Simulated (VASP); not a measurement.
Write the native input for VASP 6.6.1 that does the following.

```
Task                   : single point
Functional             : PBE
Potentials or basis    : VASP PAW PBE potentials, release 64 (Ac, Sb)
Cutoff                 : 520 eV
k mesh                 : 4 × 4 × 2
Occupations            : gaussian, width 0.05 eV
Spin                   : no spin polarisation
Dipole correction      : no
Further INCAR settings : ALGO = Normal; EDIFF = 1e-07; NBANDS = 24
```

The structure of AcSb lies in POSCAR:

```
AcSb
1.0
    5.3340782640      0.0000000000      0.0000000000
   -2.6670391320      4.6194472824      0.0000000000
    0.0000000000      0.0000000000      8.7359886436
Ac Sb
2 2
Direct
    0.6666666667      0.3333333333      0.0000000000
    0.3333333333      0.6666666667      0.5000000000
    0.6666666667      0.3333333333      0.6252000000
    0.3333333333      0.6666666667      0.1252000000
```

One way to write it, as run:

INCAR

```
SYSTEM = AcSb
  ALGO = Normal
  EDIFF = 1E-7
  ENCUT = 520
  GGA = PE
  ISIF = 2
  ISMEAR = 0
  LASPH = .TRUE.
  LCHARG = .FALSE.
  LREAL = .FALSE.
  LWAVE = .FALSE.
  NBANDS = 24
  NELM = 100
  PREC = Accurate
  SIGMA = 0.05
```

KPOINTS

```
k-points
0
G
  4 4 2
  0 0 0
```

Potentials or basis: VASP PAW PBE potentials, release 64 (Ac, Sb).

The run is started by

```bash
$ cat potpaw_PBE.64/Ac/POTCAR potpaw_PBE.64/Sb/POTCAR > POTCAR
$ mpirun -np 1 vasp_std > vasp.out
```

Results of the run:

- Pressure: -0.4 GPa
- Largest force: 0.093 eV/Å
- Band gap on the k mesh: 1.55 eV (least direct gap 1.67 eV)

Caveat: spin-orbit coupling is left out, which moves the levels of the heavy elements.

Run time: 35 s on 1 thread of Intel(R) Xeon(R) 6975P-C (Granite Rapids), on a shared host, peak memory 0.33 GiB.
